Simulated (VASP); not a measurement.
Ga2S3: single point with PBE

Ga2S3:

```
CELL_PARAMETERS angstrom
7.51059 0.15119 -0.15050
0.15119 8.19257 -0.10831
-0.15050 -0.10831 8.32836
ATOMIC_POSITIONS crystal
Ga 0.75345 0.80534 0.63618
Ga 0.48158 0.11962 0.70664
Ga 0.58986 0.98632 0.15676
Ga 0.03976 0.05486 0.31272
Ga 0.82004 0.48092 0.07523
Ga 0.25765 0.42328 0.29998
Ga 0.98484 0.72005 0.39210
Ga 0.92858 0.35744 0.67815
S 0.78058 0.11615 0.77680
S 0.27259 0.67512 0.32676
S 0.29541 0.16833 0.17627
S 0.81127 0.16585 0.04331
S 0.22446 0.21949 0.56298
S 0.92352 0.38368 0.36040
S 0.49555 0.85701 0.81570
S 0.68486 0.06504 0.43507
S 0.77847 0.76287 0.15809
S 0.51745 0.48473 0.85608
S 0.04571 0.47977 0.88664
S 0.63107 0.49921 0.64195
```

```yaml
Program: VASP 6.6.1
Task: single point
Functional: PBE
Potentials_or_basis: VASP PAW PBE potentials, release 64 (Ga_d, S)
Cutoff: 400 eV
k_mesh: 1 × 1 × 1
Occupations: fermi-dirac, width 0.0758 eV
Spin: no spin polarisation
Dipole_correction: no
Further_INCAR_settings: ALGO = Normal; EDIFF = 1e-06; NBANDS = 104; ISYM = 0
```

```
Pressure      : -2.0 GPa
Largest force : 3.084 eV/Å
```

Forces in eV/Å, atoms in the order of the input:
```
Ga  -0.497 -0.452 -0.333
Ga  -0.739 -0.355 -0.462
Ga  -0.358  1.238 -0.062
Ga   0.378  0.024  0.293
Ga  -0.234 -0.472 -0.666
Ga  -0.803 -2.960  0.319
Ga  -0.987  0.268  0.466
Ga  -0.497 -0.383 -0.901
S    0.952  0.503  0.496
S    0.552  1.702  0.135
S    0.326  0.208 -0.527
S   -0.985 -0.182 -0.334
S   -0.194  0.353  0.419
S    0.512  1.006 -0.908
S   -0.028  0.947 -0.413
S    0.211 -0.336  0.507
S    0.936 -0.988  0.233
S    0.747 -0.647  0.075
S    0.082  0.511  1.542
S    0.627  0.014  0.121
```

Stress tensor (GPa, compression positive):
```
-2.54  1.74  1.15
 1.74  0.39  0.23
 1.15  0.23 -3.97
```

Levels at points of the mesh, in eV from the Fermi level:
```csv
k point,band 85,band 86,band 87,band 88,band 89,band 90,band 91,band 92
"(0.00, 0.00, 0.00)",-0.98,-0.82,-0.71,-0.29,0.29,0.71,0.95,1.30
```

Run time: 83 s on 1 thread of Intel Xeon 8481C (shared host), peak memory 0.35 GiB.

Caveat: the k points lie up to 0.84 Å⁻¹ apart, too coarse for converged energies, forces and pressures; the atoms stand as in a frame of molecular dynamics.
